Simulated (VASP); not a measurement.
Runs of VASP 6.6.1 on RbBr. The structure is that of space group Fm-3m (No. 225), or close to it. The cells are those of the table. 

| cell | gap on the mesh (eV) | pressure (GPa) |
| --- | --- | --- |
| a = 4.896, b = 4.896, c = 4.847 Å, angles 60.3, 60.3, 59.3°, 2 atoms | (a) | -0.3 |
| a = 4.799 Å, angles 61.3°, 2 atoms | 4.18 | 0.0 |
| a = 4.872 Å, angles 59.3°, 2 atoms | 4.20 | 0.0 |
| a = 4.872, b = 4.872, c = 4.847 Å, angles 60.2, 60.2, 59.7°, 2 atoms | 4.18 | (b) |
| a = 4.823 Å, angles 60.7°, 2 atoms | 4.19 | 0.0 |

Alike in all rows: task electric field gradients; level PBEsol; potentials or basis VASP PAW PBE potentials, release 64 (Rb_sv, Br); no spin polarisation; k mesh 7 × 7 × 7; cutoff (eV) 520; smearing fermi-dirac 0.03 eV.

Question: Fill in the values left out.

Answer: (a) 4.16; (b) -0.2.

Caveats: the PAW data sets were made with another functional, which shifts forces and pressure a little.

A k mesh can miss the band edges, and the runs leave out spin-orbit coupling on Br, Rb.

Run times: 5 timed runs behind this (inputs of 2 atoms) took 56 to 66 s of wall time each (median 62 s), on one MPI rank of Intel Xeon Platinum 8259CL (Skylake/Cascade Lake). Launch command: `mpirun -np 1 vasp_std > vasp.out`. The hosts were shared with other jobs, which can slow a run.
